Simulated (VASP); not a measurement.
Here is a VASP 6.6.1 calculation.

The input INCAR:

```
  ALGO = Normal
  EDIFF = 1E-6
  ENCUT = 520
  GGA = PS
  ISIF = 2
  ISMEAR = -1
  ISPIN = 2
  LASPH = True
  LCHARG = False
  LMAXMIX = 4
  LORBIT = 11
  LREAL = False
  LWAVE = False
  MAGMOM = 0 0 0 0 0 0 0 0 0 0 0 0 1
  NBANDS = 68
  NELM = 150
  PREC = Accurate
  SIGMA = 0.05
```

KPOINTS

```
k-points
0
Gamma
  2 2 1
```

Contents of POSCAR:

```
KZr4S8
1.0
    7.3600000000      0.0000000000      0.0000000000
   -3.6800000000      6.3739470000      0.0000000000
    0.0000000000      0.0000000000     13.9000000000
Zr S K
4 8 1
Direct
   -0.0015240601     -0.0001518258      0.1732785549
    0.0000321360      0.4978664543      0.1788370856
    0.5004413225     -0.0017175044      0.1788701873
    0.4979605593      0.5003327668      0.1763356706
    0.3335849287      0.1688853995      0.2825622248
    0.1657742657      0.3343048828      0.0731271282
    0.3320907320      0.6661843618      0.2850337783
    0.1673106845      0.8310367589      0.0752997627
    0.8355711050      0.1627658822      0.2842768585
    0.6660650619      0.3322071282      0.0761966707
    0.8294127271      0.6646823801      0.2825264529
    0.6639899425      0.8325472923      0.0731464051
    0.0724514951      0.9255335232      0.4454010203
```

Potentials or basis: VASP PAW PBE potentials, release 64 (Zr_sv, S, K_sv).

Run with:

```console
$ cat potpaw_PBE.64/Zr_sv/POTCAR potpaw_PBE.64/S/POTCAR potpaw_PBE.64/K_sv/POTCAR > POTCAR
$ mpirun -np 1 vasp_std > vasp.out
```

Task: Estimate the largest force.

Result: 0.021 eV/Å.

Task: Predict the net moment.

Result: 0.00 μB per cell.

Forces on the atoms (eV/Å):
```
Zr   0.004 -0.003 -0.006
Zr   0.007  0.003  0.007
Zr   0.001 -0.008  0.007
Zr  -0.011  0.006  0.001
S    0.001  0.002  0.007
S   -0.002 -0.002 -0.015
S    0.004 -0.002  0.011
S    0.000  0.000 -0.017
S    0.004 -0.003  0.016
S   -0.002  0.001 -0.021
S   -0.001 -0.002  0.008
S    0.001  0.003 -0.015
K   -0.007  0.006  0.018
```

Caveat: the k points lie up to 0.49 Å⁻¹ apart; there is no dipole correction, which matters where the two faces differ; the PAW data sets were made with another functional, which shifts forces and pressure a little.

Cost: the PBEsol single point behind this (13 atoms in its input) needed 8.6 min of wall time on one MPI rank of Intel Xeon 6975P-C (Granite Rapids). The host was shared, so the time is rough.
